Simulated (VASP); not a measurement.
Crystal: BP4.

```
CELL_PARAMETERS angstrom
-2.61984 2.61984 2.61984
2.61984 -2.61984 2.61984
2.61984 2.61984 -2.61984
ATOMIC_POSITIONS crystal
B 0.00000 0.00000 0.00000
P 0.44172 0.44172 0.44172
P 0.55828 0.00000 0.00000
P 0.00000 0.00000 0.55828
P 0.00000 0.55828 0.00000
```

The cell was generated, and may not be a known phase.

```yaml
Program: VASP 6.6.1
Task: relaxation of cell and atoms
Functional: PBE
Potentials_or_basis: VASP PAW PBE potentials, release 64 (B, P)
Cutoff: 500 eV
k_mesh: 10 × 10 × 10
Occupations: gaussian, width 0.1 eV
Spin: no spin polarisation
```

At the start: pressure -0.0 GPa; volume 14.39 Å³/atom.

Task: How do energy, volume and symmetry change on relaxing?

Result: Over 4 steps the energy falls by 3.6 meV/atom and the volume is 14.59 Å³/atom (+1.4 %); space group I-43m (No. 217, to 0.1 Å) before and after.

Step by step:
| step | energy change (eV) | largest force (eV/Å) | pressure (GPa) | volume (Å³) |
| --- | --- | --- | --- | --- |
| 1 | 0.0000 | 0.2124 | 0.00 | 71.93 |
| 2 | -0.0075 | 0.1537 | 0.32 | 71.93 |
| 3 | -0.0146 | 0.0034 | 1.08 | 71.93 |
| 4 | -0.0178 | 0.0006 | -0.10 | 72.96 |

Final structure:
```
B P
1.0
    -2.63235    2.63235    2.63235
     2.63235   -2.63235    2.63235
     2.63235    2.63235   -2.63235
B P
1 4
Direct
  0.00000 0.00000 0.00000
  0.43288 0.43288 0.43288
  0.56712 0.00000 0.00000
  0.00000 0.00000 0.56712
  0.00000 0.56712 0.00000
```

Caveat: an odd number of electrons without spin polarisation forces a metal; a magnetic or distorted state may lie lower.

The PBE cell relaxation behind this (5 atoms in its input) took 2.1 min on one MPI rank of Intel Xeon 8481C. Command: `mpirun -np 1 vasp_std > vasp.out`. The host was shared with other jobs.
